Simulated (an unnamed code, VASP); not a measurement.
Two plane-wave programs on CdO

```
Cd O
1.0
     0.00000    2.39558    2.39558
     2.39558    0.00000    2.39558
     2.39558    2.39558    0.00000
Cd O
1 1
Direct
  0.00000 0.00000 0.00000
  0.50000 0.50000 0.50000
```

Alike in both runs: task single point; functional PBE; dispersion D3(BJ); k mesh 10 × 10 × 10; occupations fermi-dirac, width 0.05 eV; no spin polarisation.

|  | VASP | unnamed code |
| --- | --- | --- |
| version | VASP 6.6.1 | unnamed code |
| potentials or method | VASP PAW PBE potentials, release 64 (Cd, O) | unnamed-code PAW |
| plane-wave cutoff (eV) | 600 | 420 |
| valence electrons in the cell | 18 | 26 |

VASP gave:

* gap on the k mesh at the Fermi level (eV): none
* pressure (GPa): -4.1

Problem. Which values does the unnamed code return?

Solution. gap on the k mesh at the Fermi level (eV): none; pressure (GPa): -5.0.

A gap of «none» marks a metal or a gap that the smearing closes. VASP's potentials hold 18 valence electrons a cell and the unnamed code's 26, so a difference there can come from the potentials and not from the codes.

Run times:

- unnamed code: 0.67 s of wall time on 2 threads of an Arm Neoverse V2, started by `dft run input.yaml --threads 2 --pin off --max-ram 5120MiB --backend cpu --events-out ev --progress --plain --runs-dir out`.

Each time is that of a single run on a host shared with other jobs, which can slow it. A time includes anything else that the run computed. The unnamed code was a development build.
